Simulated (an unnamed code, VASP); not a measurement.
**One calculation of Si, two programs**

```xyz
10
Lattice="6.2722 0.0000 0.0000 0.0000 6.2722 0.0000 0.0000 0.0000 4.3210" Properties=species:S:1:pos:R:3 pbc="T T T"
Si    0.3275    4.6610    1.4343
Si    5.9447    1.6112    1.4343
Si    4.7473    3.4635    1.4343
Si    1.5249    2.8086    1.4343
Si    2.8086    1.5249    2.8866
Si    3.4635    4.7473    2.8866
Si    4.6610    0.3275    2.8866
Si    1.6112    5.9447    2.8866
Si    0.0000    0.0000    0.0000
Si    3.1361    3.1361    0.0000
```

Alike in both runs: task single point; functional PBE; k mesh 4 × 4 × 4; occupations gaussian, width 0.1 eV; no spin polarisation.

```csv
,VASP,unnamed code
version,VASP 6.6.1,unnamed code
potentials or method,"VASP PAW PBE potentials, release 64 (Si)","scalar-relativistic, plane waves, PAW"
plane-wave cutoff (eV),520,420
valence electrons in the cell,40,40
```

|  | VASP | unnamed code | unnamed code less VASP |
| --- | --- | --- | --- |
| gap on the k mesh at the Fermi level (eV) | none | none | - |
| pressure (GPa) | 27.9 | 28.0 | +0.13 |
| traceless stress, the component that is largest in VASP (GPa) | -2.42 | -2.45 | -0.029 |
| rms of the force components (eV/Å) | 0.559 | 0.560 | +0.0009 |

Atom by atom the forces differ by 0.002 eV/Å (rms over components). A gap of «none» marks a metal or a gap that the smearing closes.

The k mesh is coarse, so the values compare programs but aren't converged.

How long it took:

|  | VASP | unnamed code |
| --- | --- | --- |
| wall time | not given | 9.7 s |
| run on | 1 core | 1 thread |
| processor | Intel Xeon 6975P-C (Granite Rapids) | Arm Neoverse V1 |
| launch command | `mpirun -np 1 vasp_std > vasp.out` | `dft run input.yaml --threads 1 --pin off --max-ram 2560MiB --backend cpu --events-out ev --progress --plain --runs-dir out` |

Each time is that of a single run on a host shared with other jobs, which can slow it. A time includes anything else that the run computed. The unnamed code was a development build.
